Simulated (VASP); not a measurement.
**Te2Mo: single point with LDA**

Te2Mo, a slab with vacuum:

```
CELL_PARAMETERS angstrom
3.56023 0.00000 0.00000
-1.78012 3.08325 0.00000
0.00000 0.00000 17.52406
ATOMIC_POSITIONS crystal
Te 0.33333 0.66667 0.89786
Te 0.33333 0.66667 0.10214
Mo 0.00000 0.00000 0.00000
```

```
Program                : VASP 6.6.1
Task                   : single point
Functional             : LDA
Potentials or basis    : VASP PAW LDA potentials, release 64 (Te, Mo_sv)
Cutoff                 : 500 eV
k mesh                 : 7 × 7 × 2
Occupations            : fermi-dirac, width 0.05 eV
Spin                   : no spin polarisation
Dipole correction      : no
Further INCAR settings : ALGO = Normal; EDIFF = 1e-06; NBANDS = 20
```

The largest force is 0.369 eV/Å and the band gap on the k mesh is 1.38 eV.

Forces on the atoms (eV/Å):
```
Te   0.000  0.000  0.369
Te   0.000  0.000 -0.369
Mo   0.000  0.000  0.000
```

Levels at points of the mesh, in eV from the valence-band top:
| k point | band 10 | band 11 | band 12 | band 13 | band 14 | band 15 | band 16 | band 17 |
| --- | --- | --- | --- | --- | --- | --- | --- | --- |
| (0.00, 0.00, 0.00) | -1.45 | -0.74 | -0.74 | -0.22 | 3.21 | 3.21 | 3.51 | 3.51 |
| (0.00, 0.00, 0.50) | -1.45 | -0.74 | -0.74 | -0.22 | 3.21 | 3.21 | 3.51 | 3.51 |

It took 71 s on 1 thread of Intel Xeon 8481C, on a shared host, peak memory 0.27 GiB.

Caveat: there is no dipole correction, which matters where the two faces differ; spin-orbit coupling is left out, which moves the levels of the heavy elements.
